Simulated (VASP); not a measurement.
Write the native input for VASP 6.6.1 that does the following.

```
Task                   : relaxation of shape and atoms at fixed volume
Functional             : PBE
Potentials or basis    : VASP PAW PBE potentials, release 64 (Si, O)
Cutoff                 : 600 eV
k mesh                 : 6 × 6 × 4
Occupations            : gaussian, width 0.02 eV
Spin                   : no spin polarisation
Dipole correction      : no
Further INCAR settings : ALGO = Normal; EDIFF = 1e-07; IBRION = 2; EDIFFG = -0.01; NSW = 50; ISIF = 4
```

The structure of SiO2 lies in POSCAR:

```
SiO2
1.0
    4.8551970089      0.0000000000      0.0000000000
   -2.4275985045      4.2047239501      0.0000000000
    0.0000000000      0.0000000000      5.3564368430
Si O
3 6
Direct
    0.0000000000      0.4656369615      0.3333333333
    0.5343630385      0.5343630385      0.0000000000
    0.4656369615      0.0000000000      0.6666666667
    0.1350882261      0.7252208290      0.5542171787
    0.5901326028      0.8649117739      0.8875505120
    0.2747791710      0.4098673972      0.2208838453
    0.4098673972      0.2747791710      0.7791161547
    0.8649117739      0.5901326028      0.1124494880
    0.7252208290      0.1350882261      0.4457828213
```

One way to write it, as run:

INCAR

```
SYSTEM = SiO2
PREC = Accurate ; ENCUT = 600
EDIFF = 1E-7 ; ISMEAR = 0
SIGMA = 0.02 ; LREAL = .False.
LASPH = .True. ; NELM = 120
ALGO = Normal ; ISIF = 4
LWAVE = .False. ; LCHARG = .False.
GGA = PE ; IBRION = 2
NSW = 50 ; EDIFFG = -0.01
GGA_COMPAT = .False. ; NELMIN = 4
```

KPOINTS

```
regular mesh
0
Gamma
  6 6 4
  0 0 0
```

Potentials or basis: VASP PAW PBE potentials, release 64 (Si, O).

The run is started by

```console
$ cat potpaw_PBE.64/Si/POTCAR potpaw_PBE.64/O/POTCAR > POTCAR
$ mpirun -np 1 vasp_std > vasp.out
```

Results of the run:

| Quantity | Value |
| --- | --- |
| Energy gained by relaxing | 6.4 meV/atom |
| Ionic steps | 8 |
| Pressure after relaxing | 3.8 GPa |
| Largest force after relaxing | 0.010 eV/Å |
| Band gap on the k mesh | 5.95 eV (least direct gap 6.19 eV) |

It took 15 min on 1 thread of Intel Xeon 8259CL, on a shared host, peak memory 0.3 GiB.
